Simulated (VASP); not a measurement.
PdPtSe2:

```
CELL_PARAMETERS angstrom
3.30417 0.00000 0.00000
-1.65208 2.86149 0.00000
0.00000 0.00000 8.97622
ATOMIC_POSITIONS crystal
Pd 0.33333 0.66667 0.00000
Pt 0.66667 0.33333 0.50000
Se 0.33333 0.66667 0.67708
Se 0.33333 0.66667 0.32292
```

The cell was generated, and may not be a known phase.

```yaml
Program: VASP 6.6.1
Task: relaxation of cell and atoms
Functional: PBE
Potentials_or_basis: VASP PAW PBE potentials, release 64 (Pd, Pt, Se)
Cutoff: 500 eV
k_mesh: 5 × 5 × 2
Occupations: gaussian, width 0.15 eV
Spin: no spin polarisation
```

At the start: pressure 6.4 GPa; volume 21.22 Å³/atom.

Problem. How do energy, volume and symmetry change on relaxing?

Solution. Over 8 steps the energy falls by 290.3 meV/atom and the volume is 21.65 Å³/atom (+2.0 %); space group P-6m2 (No. 187, to 0.1 Å) before and after.

Step by step:
| step | energy change (eV) | largest force (eV/Å) | pressure (GPa) | volume (Å³) |
| --- | --- | --- | --- | --- |
| 1 | 0.0000 | 2.3330 | 6.35 | 84.87 |
| 2 | -0.4686 | 0.0973 | -8.14 | 95.44 |
| 3 | -0.4807 | 0.3719 | -6.55 | 93.62 |
| 4 | -1.0728 | 0.0174 | -4.42 | 90.28 |
| 5 | -1.1300 | 0.4763 | -2.73 | 89.18 |
| 6 | -1.1568 | 0.2054 | 0.84 | 85.84 |
| 7 | -1.1607 | 0.0174 | -0.17 | 86.68 |
| 8 | -1.1613 | 0.0320 | 0.07 | 86.58 |

Final structure:
```
CELL_PARAMETERS angstrom
3.55963 0.00000 0.00000
-1.77981 3.08273 0.00000
0.00000 0.00000 7.89023
ATOMIC_POSITIONS crystal
Pd 0.33333 0.66667 0.00000
Pt 0.66667 0.33333 0.50000
Se 0.33333 0.66667 0.69622
Se 0.33333 0.66667 0.30378
```

Caveat: the k points lie up to 0.41 Å⁻¹ apart in the final cell, too coarse for converged energies and pressures of a metal.

The PBE cell relaxation behind this (4 atoms in its input) needed 2.9 min of wall time on one MPI rank of Intel Xeon 8481C. The command was `mpirun -np 1 vasp_std > vasp.out`. The host was shared, so the time is rough.
